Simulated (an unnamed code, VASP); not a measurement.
## Two plane-wave programs on GaAs

```
CELL_PARAMETERS angstrom
0.00000 2.51856 3.56125
2.51856 0.00000 3.56125
2.51856 2.51856 0.00000
ATOMIC_POSITIONS crystal
Ga 0.00000 0.00000 0.00000
As 0.75000 0.75000 0.75000
```

Alike in both runs: task single point; functional r2SCAN; k mesh 10 × 10 × 10; occupations gaussian, width 0.05 eV; no spin polarisation.

|  | VASP | unnamed code |
| --- | --- | --- |
| version | VASP 6.6.1 | unnamed code |
| potentials or method | VASP PAW PBE potentials, release 64 (Ga_d, As) | scalar-relativistic, plane waves, PAW |
| plane-wave cutoff (eV) | 520 | 500 |
| valence electrons in the cell | 18 | 28 |

The unnamed code gave:

* gap on the k mesh at the Fermi level (eV): none
* pressure (GPa): 0.4
* traceless stress, the component that is largest in VASP (GPa): -16.65

Question: What did VASP give for the same quantities?

Answer: gap on the k mesh at the Fermi level (eV): none; pressure (GPa): 0.5; traceless stress, the component that is largest in VASP (GPa): -16.53.

VASP's potentials were made for PBE, not for r2SCAN. A gap of «none» marks a metal or a gap that the smearing closes. The functional is the same, so the differences come from potentials, cutoffs and numerics. VASP's potentials hold 18 valence electrons a cell and the unnamed code's 28, so a difference there can come from the potentials and not from the codes.

Run times:

- unnamed code: 14 s of wall time on 1 thread of an Intel Xeon at 2.7 GHz, started by `dft run input.yaml --threads 1 --pin off --max-ram 2560MiB --backend cpu --events-out ev --progress --plain --runs-dir out`.

Each time is that of a single run on a shared host, so it is rough. A time includes anything else that the run computed. The unnamed code was a development build. These times show the scale of the cost.
